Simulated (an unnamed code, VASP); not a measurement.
**Two plane-wave programs on Sb**

File POSCAR:

```
Sb
1.0
    5.1037682625      0.0000000000      0.0000000000
    0.0000000000      4.2188760407      0.0000000000
    0.0000000000      0.0000000000     29.0216962420
Sb
4
Direct
    0.0577054415      0.0000000000      0.3752020112
    0.4422945585      0.5000000000      0.3752020112
    0.5577054415      0.5000000000      0.2794806043
    0.9422945585      0.0000000000      0.2794806043
```

File INCAR.step1:

```
ALGO = Normal ; DIPOL = 0.5 0.5 0.327
EDIFF = 1E-4 ; ENCUT = 520
GGA = PE ; IDIPOL = 3
ISMEAR = 0 ; LASPH = T
LCHARG = F ; LDIPOL = T
LREAL = F ; LWAVE = T
NBANDS = 18 ; NELM = 80
PREC = Accurate ; SIGMA = 0.01
```

The input INCAR.step2:

```
ALGO = Normal ; DIPOL = 0.5 0.5 0.327
EDIFF = 1E-6 ; ENCUT = 520
IDIPOL = 3 ; ISIF = 2
ISMEAR = 0 ; ISTART = 1
LASPH = T ; LCHARG = T
LDIPOL = T ; LELF = T
LMIXTAU = T ; LREAL = F
LVACPOTAV = T ; LVHAR = T
LWAVE = F ; METAGGA = R2SCAN
NBANDS = 18 ; NELM = 80
PREC = Accurate ; SIGMA = 0.01
```

File KPOINTS:

```
k-points
0
Gamma
  6 6 1
```

Input for the unnamed code:

```yaml
crystal:
  lattice:
    - [5.1037682625, 0.0, 0.0]
    - [0.0, 4.2188760407, 0.0]
    - [0.0, 0.0, 29.021696242]
  atoms:
    - { symbol: Sb, position: [0.0577054415, 0.0, 0.3752020112] }
    - { symbol: Sb, position: [0.4422945585, 0.5, 0.3752020112] }
    - { symbol: Sb, position: [0.5577054415, 0.5, 0.2794806043] }
    - { symbol: Sb, position: [0.9422945585, 0.0, 0.2794806043] }
  periodic: [true, true, false]
kpoints:
  mp_grid: { grid: [6, 6, 1] }
  band_path:
    path:
      - [0.0, 0.0, 0.0]
      - [0.5, 0.0, 0.0]
      - [0.5, 0.5, 0.0]
      - [0.0, 0.5, 0.0]
      - [0.4, 0.0, 0.0]
      - [0.38151, 0.0, 0.0]
    npoints: 1
hamiltonian:
  xc: r2scan
scf:
  occupations: { method: fixed }
  n_extra_bands: 5
output:
  forces: true
  stress: true
  eigenvalues: true
  write_density: true
  write_potential: true
  elf: true
  volumetric_format: npy
```

Change from the starting cell: hydrostatic strain -0.5%.

Alike in both runs: task single point; functional r2SCAN; k mesh 6 × 6 × 1; no spin polarisation.

|  | VASP | unnamed code |
| --- | --- | --- |
| version | VASP 6.6.1 | unnamed code |
| potentials or method | VASP PAW PBE potentials, release 64 (Sb) | plane waves, PAW |
| plane-wave cutoff (eV) | 520 | 500 |
| occupations | gaussian, width 0.01 eV | fixed |
| valence electrons in the cell | 20 | 60 |

```tsv
	VASP	unnamed code	unnamed code less VASP
gap on the k mesh at the Fermi level (eV)	0.61	0.64	+0.023
rms of the force components (eV/Å)	0.044	0.018	-0.0258
```

VASP's potentials were made for PBE, not for r2SCAN. Atom by atom the forces differ by 0.038 eV/Å (rms over components). VASP's potentials hold 20 valence electrons a cell and the unnamed code's 60, so a difference there can come from the potentials and not from the codes. The unnamed code's warnings: xc potential rough in thin density.

Spin-orbit coupling is off throughout.

How long it took:

|  | unnamed code | VASP |
| --- | --- | --- |
| wall time | 23 s | not given |
| run on | 4 threads | 1 core |
| processor | Arm Neoverse V1 | Intel Xeon 8259CL |
| launch command | `dft run input.yaml --threads 4 --pin off --max-ram 5529MiB --backend cpu --events-out ev --progress --plain --runs-dir out` | `mpirun -np 1 vasp_std > vasp.out` |

Each time is that of a single run on a shared host, so it is rough. A run may also have computed things that aren't shown. The unnamed code was a development build.
